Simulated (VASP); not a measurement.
Input of a VASP 6.6.1 run:

INCAR

```
PREC     = Accurate       # precision mode
ENCUT    = 520            # plane-wave cutoff, eV
EDIFF    = 1E-6           # SCF threshold, eV
ISMEAR   = -1             # smearing method
SIGMA    = 0.05           # smearing width, eV
LREAL    = False          # projectors in reciprocal space
LASPH    = True           # aspherical terms in the spheres
NELM     = 80             # most SCF steps
ALGO     = Normal         # electronic algorithm
ISIF     = 2              # what is computed and relaxed
LWAVE    = False          # write WAVECAR
LCHARG   = False          # write CHGCAR
GGA      = PE             # functional
NBANDS   = 19             # bands
```

Contents of KPOINTS:

```
Automatic mesh
0
Gamma
  13 13 7
```

POSCAR

```
Cr
1.0
    1.1470505050     -2.4670251200      0.0000000000
    1.1470505050      2.4670251200      0.0000000000
    0.0000000000      0.0000000000      4.0643107400
Cr
2
Direct
    0.8705325800      0.1294674200      0.7500000000
    0.1294674200      0.8705325800      0.2500000000
```

Potentials or basis: VASP PAW PBE potentials, release 64 (Cr_pv).

The run is started by

```console
$ cat potpaw_PBE.64/Cr_pv/POTCAR > POTCAR
$ mpirun -np 1 vasp_std > vasp.out
```

Task: Predict the pressure.

Result: 7.2 GPa.

Task: Estimate the largest force.

Result: 0.178 eV/Å.

Task: Predict the band gap on the k mesh.

Result: Zero (band 12 reaches 11.31 eV, above the bottom of band 13 at 10.69 eV).

Stress tensor (GPa, compression positive):
```
 7.28  0.00  0.00
 0.00  3.99  0.00
 0.00  0.00 10.33
```

Caveat: the run has no spin polarisation. Spin polarisation is off, so any magnetic state and its effect on volume and gap are missing.

The PBE single point behind this (2 atoms in its input) took 37 s on one MPI rank of AMD EPYC 9R45 (Zen 5). The host was shared with other jobs.
